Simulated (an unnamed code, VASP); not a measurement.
One calculation of Pt5Au, two programs

Contents of INCAR:

```
SYSTEM = Pt5Au
  PREC = Accurate
  ENCUT = 520
  EDIFF = 1E-6
  ISMEAR = -1
  SIGMA = 0.08
  LREAL = .FALSE.
  LASPH = .TRUE.
  NELM = 60
  ALGO = Normal
  ISIF = 2
  LWAVE = .FALSE.
  LCHARG = .TRUE.
  LDIPOL = .TRUE.
  IDIPOL = 3
  DIPOL = 0.5 0.5 0.500
  GGA = PE
  LELF = .TRUE.
  LVHAR = .TRUE.
  LVACPOTAV = .TRUE.
  NBANDS = 40
```

File KPOINTS:

```
Automatic mesh
0
G
  13 13 1
  0 0 0
```

The input POSCAR:

```
Pt5Au
1.0
    2.8080030017      0.0000000000      0.0000000000
   -1.4040015008      2.4318019334      0.0000000000
    0.0000000000      0.0000000000     27.4636000000
Au Pt
1 5
Direct
    0.1666666667      0.3333333333      0.2911533011
    0.5000000000      1.0000000000      0.3754613679
    0.8333333333      0.6666666667      0.4585441484
    0.1666666667      0.3333333333      0.5414558526
    0.5000000000      1.0000000000      0.6245386315
    0.8333333333      0.6666666667      0.7088466978
```

Input for the unnamed code:

```yaml
crystal:
  lattice:
    - [2.8080030017, 0.0, 0.0]
    - [-1.4040015008, 2.4318019334, 0.0]
    - [0.0, 0.0, 27.4636]
  atoms:
    - { symbol: Au, position: [0.1666666667, 0.3333333333, 0.2911533011] }
    - { symbol: Pt, position: [0.5, 1.0, 0.3754613679] }
    - { symbol: Pt, position: [0.8333333333, 0.6666666667, 0.4585441484] }
    - { symbol: Pt, position: [0.1666666667, 0.3333333333, 0.5414558526] }
    - { symbol: Pt, position: [0.5, 1.0, 0.6245386315] }
    - { symbol: Pt, position: [0.8333333333, 0.6666666667, 0.7088466978] }
kpoints:
  mp_grid: { grid: [13, 13, 1] }
scf:
  occupations: { method: fermi_dirac, width: 0.08 }
hamiltonian:
  xc: pbe
  pseudopotentials: { kind: all_electron, lapw: { basis_error: 0.001 } }
output:
  forces: true
  stress: true
  eigenvalues: true
efield:
  axis: 3
  amplitude: 0
  dipole_correction: true
```

Alike in both runs: task single point; functional PBE; k mesh 13 × 13 × 1; occupations fermi-dirac, width 0.08 eV; no spin polarisation.

```csv
,VASP,unnamed code
version,VASP 6.6.1,unnamed code
potentials or method,"VASP PAW PBE potentials, release 64 (Au, Pt), cutoff 520 eV","all-electron LAPW, scalar-relativistic"
```

|  | VASP | unnamed code | unnamed code less VASP |
| --- | --- | --- | --- |
| rms of the force components (eV/Å) | 0.191 | 0.193 | +0.0014 |

Atom by atom the forces differ by 0.006 eV/Å (rms over components). The unnamed code ran all-electron here, and VASP with PAW potentials.

Spin-orbit coupling is off throughout.

Cost of the runs:

|  | unnamed code | VASP |
| --- | --- | --- |
| wall time | 158 s | not given |
| run on | 2 threads | 1 core |
| processor | Intel Xeon Platinum 8488C (Sapphire Rapids) | Intel Xeon 8259CL |
| launch command | `dft run input.yaml --threads 2 --pin off --max-ram 4096MiB --backend cpu --events-out ev --progress --plain --runs-dir out` | `mpirun -np 1 vasp_std > vasp.out` |

Each time is that of a single run on a shared host, so it is rough. A time includes anything else that the run computed. The unnamed code was a development build. These times show the scale of the cost.
